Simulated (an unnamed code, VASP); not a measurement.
# Two plane-wave programs on Au

INCAR

```
SYSTEM = Au
PREC = Accurate ; ENCUT = 520
EDIFF = 1E-6 ; ISMEAR = 0
SIGMA = 0.15 ; LREAL = .False.
LASPH = .True. ; NELM = 80
ALGO = Fast ; ISIF = 2
LWAVE = .False. ; LCHARG = .False.
GGA = PS ; NBANDS = 54
```

File KPOINTS:

```
Automatic mesh
0
Gamma
  10 10 10
  0 0 0
```

The input POSCAR:

```
Au
1.0
   -4.0910000000     -4.0910000000      0.0000000000
   -4.0910000000      0.0000000000     -4.0910000000
    0.0000000000     -4.0910000000     -4.0910000000
Au
8
Direct
    0.5345688967      0.5000000000      0.5000000000
    0.0000000000      0.5000000000      0.5000000000
    0.5000000000      0.0000000000      0.5000000000
    0.0000000000      0.0000000000      0.5000000000
    0.5000000000      0.5000000000      0.0000000000
    0.0000000000      0.5000000000      0.0000000000
    0.5000000000      0.0000000000      0.0000000000
    0.0000000000      0.0000000000      0.0000000000
```

Input for the unnamed code:

```yaml
crystal:
  lattice:
    - [-4.091, -4.091, 0.0]
    - [-4.091, 0.0, -4.091]
    - [0.0, -4.091, -4.091]
  atoms:
    - { symbol: Au, position: [0.5345688967, 0.5, 0.5] }
    - { symbol: Au, position: [0.0, 0.5, 0.5] }
    - { symbol: Au, position: [0.5, 0.0, 0.5] }
    - { symbol: Au, position: [0.0, 0.0, 0.5] }
    - { symbol: Au, position: [0.5, 0.5, 0.0] }
    - { symbol: Au, position: [0.0, 0.5, 0.0] }
    - { symbol: Au, position: [0.5, 0.0, 0.0] }
    - { symbol: Au, position: [0.0, 0.0, 0.0] }
basis:
  ecutwfc: 420
kpoints:
  mp_grid: { grid: [10, 10, 10] }
hamiltonian:
  xc: pbesol
scf:
  occupations: { method: gaussian, width: 0.15 }
output:
  forces: true
  stress: true
  eigenvalues: true
```

Alike in both runs: task single point; functional PBEsol; k mesh 10 × 10 × 10; occupations gaussian, width 0.15 eV; no spin polarisation.

|  | VASP | unnamed code |
| --- | --- | --- |
| version | VASP 6.6.1 | unnamed code |
| potentials or method | VASP PAW PBE potentials, release 64 (Au) | scalar-relativistic, plane waves, PAW |
| plane-wave cutoff (eV) | 520 | 420 |
| valence electrons in the cell | 88 | 152 |

```tsv
	VASP	unnamed code	unnamed code less VASP
gap on the k mesh at the Fermi level (eV)	none	none	-
pressure (GPa)	-0.4	-0.1	+0.28
traceless stress, the component that is largest in VASP (GPa)	0.40	0.40	-0.001
rms of the force components (eV/Å)	0.402	0.404	+0.0022
```

VASP's potentials were made for PBE, not for PBEsol. Atom by atom the forces differ by 0.002 eV/Å (rms over components). A gap of «none» marks a metal or a gap that the smearing closes. VASP's potentials hold 88 valence electrons a cell and the unnamed code's 152, so a difference there can come from the potentials and not from the codes.

Spin-orbit coupling is off throughout.

How long it took:

|  | unnamed code | VASP |
| --- | --- | --- |
| wall time | 73 s | not given |
| run on | 2 threads | 1 core |
| processor | Arm Neoverse V2 | virtual AMD Turin |
| launch command | `dft run input.yaml --threads 2 --pin off --max-ram 5120MiB --backend cpu --events-out ev --progress --plain --runs-dir out` | `mpirun -np 1 vasp_std > vasp.out` |

Each time is that of a single run on a shared host, so it is rough. A time includes anything else that the run computed. The unnamed code was a development build.
